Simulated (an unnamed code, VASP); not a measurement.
**Zn3SnO3: VASP beside the unnamed code**

```
Zn Sn O
1.0
     4.65471    0.00000    0.00000
     0.33413    4.64426    0.00000
     2.02154    1.81104    4.60271
Zn Sn O
3 1 3
Direct
  0.70070 0.41123 0.12705
  0.48600 0.63132 0.55009
  0.27728 0.84911 0.12478
  0.01400 0.13744 0.60307
  0.11243 0.70556 0.88135
  0.84293 0.99114 0.35288
  0.58107 0.25980 0.86077
```

Change from the starting cell: species swapped into the Si3P3Rh type (P1, No. 1).

Alike in both runs: task relaxation of cell and atoms; functional PBE; k mesh 4 × 4 × 4; occupations gaussian, width 0.1 eV; no spin polarisation.

|  | VASP | unnamed code |
| --- | --- | --- |
| version | VASP 6.6.1 | unnamed code |
| potentials or method | VASP PAW PBE potentials, release 64 (Zn, Sn_d, O) | scalar-relativistic, plane waves, PAW |
| plane-wave cutoff (eV) | 600 | 420 |
| valence electrons in the cell | 68 | 68 |

The unnamed code gave:

* gap on the k mesh at the Fermi level, each at its own relaxed structure (eV): 0.25
* relaxed volume (Å³/atom): 14.24
* relaxed length of the cell vector where the two differ most in proportion (Å): 4.676

Question: Which values does VASP return?

Answer: gap on the k mesh at the Fermi level, each at its own relaxed structure (eV): 0.27; relaxed volume (Å³/atom): 14.26; relaxed length of the cell vector where the two differ most in proportion (Å): 4.688.

Cost of the runs:

|  | VASP | unnamed code |
| --- | --- | --- |
| wall time | not given | 118 s |
| run on | 1 core | 1 thread |
| processor | virtual AMD Turin | Intel Xeon at 2.5 GHz (Skylake/Cascade Lake) |
| launch command | `mpirun -np 1 vasp_std > vasp.out` | `dft run input.yaml --threads 1 --pin off --max-ram 2560MiB --backend cpu --events-out ev --progress --plain --runs-dir out` |

Each time is that of a single run on a host shared with other jobs, which can slow it. The unnamed code's time covers its whole relaxation, of 5 steps. The unnamed code was a development build. These times show the scale of the cost.
